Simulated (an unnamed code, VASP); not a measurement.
# TaAs: VASP beside the unnamed code

```
Ta As
1.0
     4.18206    0.00000    0.00000
     0.00000    4.18206    0.00000
     0.00000    0.00000    6.04313
Ta As
2 2
Direct
  0.00000 0.00000 0.00000
  0.50000 0.50000 0.00000
  0.50000 0.00000 0.74459
  0.00000 0.50000 0.25541
```

Change from the starting cell: ordered vacancies on the cation sites of antifluorite (P4/nmm, No. 129).

Alike in both runs: functional PBE; k mesh 12 × 12 × 8; occupations gaussian, width 0.1 eV; no spin polarisation.

The unnamed code relaxed the structure, and its values are those at the end. VASP's run is a single point on that final structure, the one shown.

```csv
,VASP,unnamed code
version,VASP 6.6.1,unnamed code
potentials or method,"VASP PAW PBE potentials, release 64 (Ta_pv, As)","scalar-relativistic, plane waves, PAW"
plane-wave cutoff (eV),520,420
valence electrons in the cell,32,56
```

|  | VASP | unnamed code | unnamed code less VASP |
| --- | --- | --- | --- |
| gap on the k mesh at the Fermi level (eV) | none | none | - |
| pressure (GPa) | 0.2 | 0.0 | -0.19 |
| rms of the force components (eV/Å) | 0.018 | 0.000 | -0.0181 |

A gap of «none» marks a metal or a gap that the smearing closes. VASP's potentials hold 32 valence electrons a cell and the unnamed code's 56, so a difference there can come from the potentials and not from the codes.

Spin-orbit coupling is off throughout.

How long it took:

- unnamed code: 243 s of wall time on 1 thread of an Arm Neoverse V1, started by `dft run input.yaml --threads 1 --pin off --max-ram 2048MiB --backend cpu --events-out ev --progress --plain --runs-dir out`.

Each run was timed once on a host shared with other jobs, which can slow it. The unnamed code's time covers its whole relaxation, of 6 steps. The unnamed code was a development build. These times show the scale of the cost.
